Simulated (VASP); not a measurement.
Here is a VASP 6.6.1 calculation.

The input INCAR:

```
ALGO = Normal
EDIFF = 1E-6
ENCUT = 500
GGA = PE
GGA_COMPAT = False
ISIF = 2
ISMEAR = 0
IVDW = 13
LASPH = True
LCHARG = False
LREAL = False
LWAVE = False
NBANDS = 13
NELM = 120
PREC = Accurate
SIGMA = 0.1
```

KPOINTS

```
k-points
0
Gamma
  18 18 18
```

Contents of POSCAR:

```
W
1.0
   -1.5804827914      1.5804827914      1.5804827914
    1.5804827914     -1.5804827914      1.5804827914
    1.5804827914      1.5804827914     -1.5804827914
W
1
Direct
    0.0000000000      0.0000000000      0.0000000000
```

Potentials or basis: VASP PAW PBE potentials, release 64 (W_sv).

Launch:

```sh
$ cat potpaw_PBE.64/W_sv/POTCAR > POTCAR
$ mpirun -np 1 vasp_std > vasp.out
```

**Question.** Predict the dispersion energy per atom.

**Answer.** -0.725 eV.

**Question.** Estimate the pressure.

**Answer.** 0.5 GPa.

**Question.** What does it give for the band gap on the k mesh?

**Answer.** Zero (bands 7 and 8 overlap by 6.43 eV).

Caveat: spin-orbit coupling is left out, which moves the levels of the heavy elements.

The PBE+D4 single point behind this took 28 s on one MPI rank of Intel Xeon 8481C. The host was shared with other jobs.
